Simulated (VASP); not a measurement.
A run of VASP 6.6.1 is set up as follows.

INCAR

```
SYSTEM = CaF2
  PREC = Accurate
  ENCUT = 520
  EDIFF = 1E-6
  ISMEAR = -1
  SIGMA = 0.1
  LREAL = .False.
  LASPH = .True.
  NELM = 120
  ALGO = Normal
  ISIF = 2
  LWAVE = .False.
  LCHARG = .False.
  LDIPOL = .True.
  IDIPOL = 3
  DIPOL = 0.5 0.5 0.492
  GGA = PS
  NBANDS = 33
  GGA_COMPAT = .False.
  NELMDL = -8
```

KPOINTS

```
Automatic mesh
0
Gamma
  4 4 1
  0 0 0
```

POSCAR

```
CaF2
1.0
    3.8622172388      0.0000000000      0.0000000000
    1.9311086194      3.3447782438      0.0000000000
    0.0000000000      0.0000000000     15.5186025480
Ca F
2 4
Direct
    0.0000000000      0.0000000000      0.3221939594
    0.3333333333      0.3333333333      0.5254008629
    0.3333333333      0.3333333333      0.3729956853
    0.0000000000      1.0000000000      0.4745991371
    0.6666666667      0.6666666667      0.5762025888
    0.3333333333      0.3333333333      0.6778060406
```

Potentials or basis: VASP PAW PBE potentials, release 64 (Ca_sv, F).

Command:

```bash
$ cat potpaw_PBE.64/Ca_sv/POTCAR potpaw_PBE.64/F/POTCAR > POTCAR
$ mpirun -np 1 vasp_std > vasp.out
```

**Question.** Estimate the largest force.

**Answer.** 3.322 eV/Å.

**Question.** Estimate the band gap on the k mesh.

**Answer.** Zero (bands 24 and 25 overlap by 0.04 eV).

Forces in eV/Å, atoms in the order of the input:
```
Ca   0.000  0.000  1.854
Ca   0.000  0.000  3.322
F    0.000  0.000 -1.444
F    0.000  0.000 -1.813
F    0.000  0.000 -1.331
F    0.000  0.000 -0.587
```

Caveat: the k points lie up to 0.47 Å⁻¹ apart; the PAW data sets were made with another functional, which shifts forces and pressure a little.

Time and hardware: the PBEsol single point behind this (6 atoms in its input) took 75 s (wall time) on one MPI rank of Intel Xeon 8481C. The host was shared, so the time is rough.
